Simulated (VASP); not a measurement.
# C (Fd-3m) in VASP: relaxation of the atoms with LDA

Aim: the relaxation of the atoms of C with LDA.

Everything below comes from runs of VASP 6.6.1. Logs are shortened: lines on timing, memory, paths and dates and some standing lists are left out, and cuts for length are marked.

## 1. The cell of the first run

Symmetry: Fd-3m, No. 227, cubic system. The conventional cell has a = 3.496 Å, b = 3.496 Å, c = 3.496 Å, α = 90.00°, β = 90.00°, γ = 90.00°. C (site symmetry -43m) has 4 C at 1.51 Å within 2.0 Å.

## 2. Relaxation of the atoms, LDA (strained cell)

The input, INCAR:

```
ALGO = Normal
EDIFF = 1E-7
EDIFFG = -0.002
ENCUT = 520
GGA = CA
GGA_COMPAT = F
IBRION = 2
ISIF = 2
ISMEAR = 0
LASPH = T
LCHARG = F
LREAL = F
LWAVE = F
NELM = 120
NELMIN = 4
NSW = 60
PREC = Accurate
SIGMA = 0.02
```

The input, KPOINTS:

```
k-points
0
Gamma
  10 10 10
```

The input, POSCAR:

```
C
1.0
    0.0000000000      1.7480899694      1.7480899694
    1.7480899694      0.0000000000      1.7480899694
    1.7480899694      1.7480899694      0.0000000000
C
2
Direct
    0.0000000000      0.0000000000      0.0000000000
    0.2500000000      0.2500000000      0.2500000000
```

Potentials or basis: VASP PAW LDA potentials, release 64 (C).

Started as:

```console
> cat potpaw_LDA.64/C/POTCAR > POTCAR
> mpirun -np 1 vasp_std > vasp.out
```

OUTCAR:

```text
EDIFF = 1E-7
   EDIFFG = -0.002
   ENCUT = 520
   GGA = CA
   IBRION = 2
   ISIF = 2
   ISMEAR = 0
   LASPH = T
   LREAL = F
   NELM = 120
   NELMIN = 4
   NSW = 60
   PREC = Accurate

 ion  position               nearest neighbor table
   1  0.000  0.000  0.000-   2 1.51   2 1.51   2 1.51   2 1.51
   2  0.250  0.250  0.250-   1 1.51   1 1.51   1 1.51   1 1.51

  LATTYP: Found a face centered cubic cell.
 ALAT       =     3.4961799388

  Lattice vectors:

 A1 = (   0.0000000000,   1.7480899694,   1.7480899694)
 A2 = (   1.7480899694,   0.0000000000,   1.7480899694)
 A3 = (   1.7480899694,   1.7480899694,   0.0000000000)

Analysis of symmetry for initial positions (statically):
=====================================================================
 Subroutine PRICEL returns:
 Original cell was already a primitive cell.

 Routine SETGRP: Setting up the symmetry group for a
 face centered cubic supercell.

 Subroutine GETGRP returns: Found 48 space group operations
 (whereof 24 operations were pure point group operations)
 out of a pool of 48 trial point group operations.

The static configuration has the point symmetry T_d .
 The point group associated with its full space group is O_h .

Analysis of symmetry for dynamics (positions and initial velocities):
=====================================================================
 Subroutine PRICEL returns:
 Original cell was already a primitive cell.

 Routine SETGRP: Setting up the symmetry group for a
 face centered cubic supercell.

 Subroutine GETGRP returns: Found 48 space group operations
 (whereof 24 operations were pure point group operations)
 out of a pool of 48 trial point group operations.

The dynamic configuration has the point symmetry T_d .
 The point group associated with its full space group is O_h .

 Subroutine INISYM returns: Found 48 space group operations
 (whereof 24 operations are pure point group operations),
 and found     1 'primitive' translations

----------------------------------------------------------------------------------------

                                     Primitive cell

  volume of cell :      10.6837

  direct lattice vectors                    reciprocal lattice vectors
     0.000000000  1.748089969  1.748089969    -0.286026468  0.286026468  0.286026468
     1.748089969  0.000000000  1.748089969     0.286026468 -0.286026468  0.286026468
     1.748089969  1.748089969  0.000000000     0.286026468  0.286026468 -0.286026468

  length of vectors
     2.472172543  2.472172543  2.472172543     0.495412375  0.495412375  0.495412375

  position of ions in fractional coordinates (direct lattice)
     0.000000000  0.000000000  0.000000000
     0.250000000  0.250000000  0.250000000

  ion indices of the primitive-cell ions
   primitive index   ion index
                 1           1
                 2           2

----------------------------------------------------------------------------------------

 KPOINTS: k-points

Automatic generation of k-mesh.
 Grid dimensions read from file:
 generate k-points for:   10   10   10

 Generating k-lattice:

  Cartesian coordinates                     Fractional coordinates (reciprocal lattice)
    -0.028602647  0.028602647  0.028602647     0.100000000  0.000000000  0.000000000
     0.028602647 -0.028602647  0.028602647     0.000000000  0.100000000  0.000000000
     0.028602647  0.028602647 -0.028602647     0.000000000  0.000000000  0.100000000

  Length of vectors
     0.049541238  0.049541238  0.049541238

  Shift w.r.t. Gamma in fractional coordinates (k-lattice)
     0.000000000  0.000000000  0.000000000

 Subroutine IBZKPT returns following result:
 ===========================================

 Found     47 irreducible k-points:

 Following reciprocal coordinates:
            Coordinates               Weight
  0.000000  0.000000  0.000000      1.000000
  0.100000  0.000000  0.000000      8.000000
  0.200000  0.000000  0.000000      8.000000
  0.300000  0.000000  0.000000      8.000000
  0.400000  0.000000  0.000000      8.000000
  0.500000  0.000000  0.000000      4.000000
[... 16 lines left out ...]
  0.300000  0.300000  0.000000      6.000000
  0.400000  0.300000  0.000000     24.000000
 [... further k-points ...]
   k-points           NKPTS =     47   k-points in BZ     NKDIM =     47   number of bands    NBANDS=      8
   number of dos      NEDOS =    301   number of ions     NIONS =      2
   total plane-waves  NPLWV =   5832
   dimension x,y,z NGX =    18 NGY =   18 NGZ =   18
   dimension x,y,z NGXF=    36 NGYF=   36 NGZF=   36
   ions per type =               2
   NGX,Y,Z   is equivalent  to a cutoff of  12.10, 12.10, 12.10 a.u.
   NGXF,Y,Z  is equivalent  to a cutoff of  24.21, 24.21, 24.21 a.u.
 SYSTEM =  unknown system
   PREC   = accura    normal or accurate (medium, high low for compatibility)
   ISTART =      0    job   : 0-new  1-cont  2-samecut
   ICHARG =      2    charge: 1-file 2-atom 10-const
   ISPIN  =      1    spin polarized calculation?
   LNONCOLLINEAR =      F non collinear calculations
   LSORBIT =      F    spin-orbit coupling
   LASPH  =      T    aspherical Exc in radial PAW
   ENCUT  =  520.0 eV  38.22 Ry    6.18 a.u.   4.60  4.60  4.60*2*pi/ulx,y,z
   NELM   =    120;   NELMIN=  4; NELMDL= -5     # of ELM steps
   EDIFF  = 0.1E-06   stopping-criterion for ELM
   LREAL  =      F    real-space projection
   EDIFFG = -.2E-02   stopping-criterion for IOM
   NSW    =     60    number of steps for IOM
   IBRION =      2    ionic relax: 0-MD 1-quasi-New 2-CG
   NFREE  =      1    steps in history (QN), initial steepest desc. (CG)
   ISIF   =      2    stress and relaxation
   ISYM   =      2    0-nonsym 1-usesym 2-fastsym
   POTIM  = 0.5000    time-step for ionic-motion
   TEBEG  =    0.0;   TEEND  =   0.0 temperature during run
   PSTRESS=    0.0 pullay stress
   NELECT =       8.0000    total number of electrons
   NUPDOWN=      -1.0000    fix difference up-down
   EMIN   =  10.00;   EMAX   =-10.00  energy-range for DOS
   EFERMI =   0.00;   METHOD = LEGACY
   ISMEAR =     0;   SIGMA  =   0.02  broadening in eV -4-tet -1-fermi 0-gaus
   EFERMI_NEDOS =   21; number of points for ismear=-14 and -15
   IALGO  =     38    algorithm
   IMIX   =      4    mixing-type and parameters
     AMIX     =   0.40;   BMIX     =  1.00
     AMIX_MAG =   1.60;   BMIX_MAG =  1.00
  volume/ion in A,a.u.               =       5.34        36.05
  Fermi-wavevector in a.u.,A,eV,Ry     =   1.486612  2.809290 30.069094  2.210016
  Thomas-Fermi vector in A             =   2.599877
   LORBIT       =      0    0 simple, 1 ext, 2 COOP (PROOUT), +10 PAW based schemes
   GGA     = CA    functional components
   LHFCALC =     F    Hartree Fock is set to
   AEXX    =    0.0000 exact exchange contribution
   IVDW    =     0    specifies the selected vdW correction
   LEPSILON=     F    determine dielectric tensor
   LRPA    =     F    only Hartree local field effects (RPA)
 conjugate gradient relaxation of ions
 non-spin polarized calculation
 Gauss-broadening in eV      SIGMA  =   0.02
  energy-cutoff  :      520.00
  volume of cell :       10.68
 maximum number of plane-waves:       302
   NGX =  9   NGY =  9   NGZ =  9

 number of electron       8.0000001 magnetization

 Free energy of the ion-electron system (eV)
  ---------------------------------------------------
  ext. energy  EPLUGINS =         0.00000000
  ---------------------------------------------------
  free energy    TOTEN  =       -20.22587403 eV

  energy without entropy =      -20.22587403  energy(sigma->0) =      -20.22587403

 E-fermi :  10.8063     XC(G=0): -13.7918

 val. band max:       10.6207309489   @ k =   0.0000   0.0000   0.0000
 cond. band min:      14.8963957112   @ k =   0.4000   0.4000   0.0000
 fundamental gap:      4.2756647623
 Fermi energy:        10.8062725931

 k-point     1 :       0.0000    0.0000    0.0000
  band No.  band energies     occupation
      1     -11.5131      2.00000
      2      10.6207      2.00000
      3      10.6207      2.00000
      4      10.6207      2.00000
      5      16.3330      0.00000
      6      16.3330      0.00000
      7      16.3330      0.00000
      8      25.5726      0.00000

 k-point     2 :       0.1000    0.0000    0.0000
  band No.  band energies     occupation
      1     -11.2254      2.00000
      2       8.8823      2.00000
      3      10.1454      2.00000
      4      10.1454      2.00000
      5      16.9553      0.00000
      6      16.9553      0.00000
      7      17.3820      0.00000
      8      25.6900      0.00000

 k-point     3 :       0.2000    0.0000    0.0000
  band No.  band energies     occupation
      1     -10.3661      2.00000
      2       5.5680      2.00000
      3       9.2205      2.00000
      4       9.2205      2.00000
      5      18.1395      0.00000
      6      18.1395      0.00000
      7      18.8294      0.00000
      8      26.0013      0.00000

 k-point     4 :       0.3000    0.0000    0.0000
  band No.  band energies     occupation
      1      -8.9521      2.00000
      2       2.0465      2.00000
      3       8.3917      2.00000
      4       8.3917      2.00000
      5      18.9720      0.00000
      6      18.9720      0.00000
      7      19.7911      0.00000
      8      26.3519      0.00000

 k-point     5 :       0.4000    0.0000    0.0000
  band No.  band energies     occupation
      1      -7.0383      2.00000
      2      -1.2288      2.00000
      3       7.8572      2.00000
      4       7.8572      2.00000
      5      19.2364      0.00000
      6      19.2364      0.00000
      7      20.3066      0.00000
      8      26.5370      0.00000
[... 177 lines left out ...]
 k-point    22 :      -0.2000    0.2000    0.0000
  band No.  band energies     occupation
      1      -8.4858      2.00000
      2       3.4835      2.00000
      3       4.2945      2.00000
      4       8.5308      2.00000
      5      19.3745      0.00000
      6      19.5620      0.00000
      7      21.5659      0.00000
      8      25.1342      0.00000

 k-point    23 :       0.3000    0.3000    0.0000
  band No.  band energies     occupation
      1      -8.1062      2.00000
      2       4.5427      2.00000
      3       5.4460      2.00000
      4       5.4460      2.00000
      5      14.9815      0.00000
      6      19.4756      0.00000
      7      24.2447      0.00000
      8      24.2447      0.00000

 k-point    24 :       0.4000    0.3000    0.0000
  band No.  band energies     occupation
      1      -6.7283      2.00000
      2       2.4762      2.00000
      3       4.3096      2.00000
      4       4.9520      2.00000
      5      15.5480      0.00000
      6      18.7814      0.00000
      7      25.2751      0.00000
      8      25.4148      0.00000

 [... further k-points ...]
[... 5 lines left out ...]
  --------------------------------------------------------------------------------------
  -------------------------------------------------------------------------------------
  Total        1.1192809      1.1192809      1.1192809      0.0000000     -0.0000000      0.0000000
  in kB      167.8526992    167.8526992    167.8526992      0.0000000     -0.0000000      0.0000000
  external PRESSURE =     167.8526992 kB  Pullay stress =       0.0000000 kB

 VOLUME and BASIS-vectors are now :
 -----------------------------------------------------------------------------
  energy-cutoff  :      520.00
  volume of cell :       10.68
      direct lattice vectors                 reciprocal lattice vectors
     0.000000000  1.748089969  1.748089969    -0.286026468  0.286026468  0.286026468
     1.748089969  0.000000000  1.748089969     0.286026468 -0.286026468  0.286026468
     1.748089969  1.748089969  0.000000000     0.286026468  0.286026468 -0.286026468

 POSITION                                       TOTAL-FORCE (eV/Angst)
 -----------------------------------------------------------------------------------
      0.00000      0.00000      0.00000        -0.000000     -0.000000     -0.000000
      0.87404      0.87404      0.87404         0.000000      0.000000      0.000000
 -----------------------------------------------------------------------------------
    total drift:                               -0.000000     -0.000000     -0.000000

  FREE ENERGIE OF THE ION-ELECTRON SYSTEM (eV)
  ---------------------------------------------------
  free  energy   TOTEN  =       -20.2258740282 eV

  energy  without entropy=      -20.2258740282  energy(sigma->0) =      -20.22587403

 reached required accuracy - stopping structural energy minimisation
```

Wall time 3.3 s (1 thread of Intel Xeon 8481C, shared host); peak memory 0.1 GiB.

What came out:

* Free energy: -20.2259 eV
* Pressure after relaxing: 16.8 GPa
* Band gap on the k mesh: 4.28 eV (least direct gap 5.71 eV)

Final structure:
```
C
1.0
     0.00000    1.74809    1.74809
     1.74809    0.00000    1.74809
     1.74809    1.74809    0.00000
C
2
Direct
  0.00000 0.00000 0.00000
  0.25000 0.25000 0.25000
```

Caveat: the cell differs from its parent crystal (strained cell); the relaxation stopped at its first step, so nothing moved.
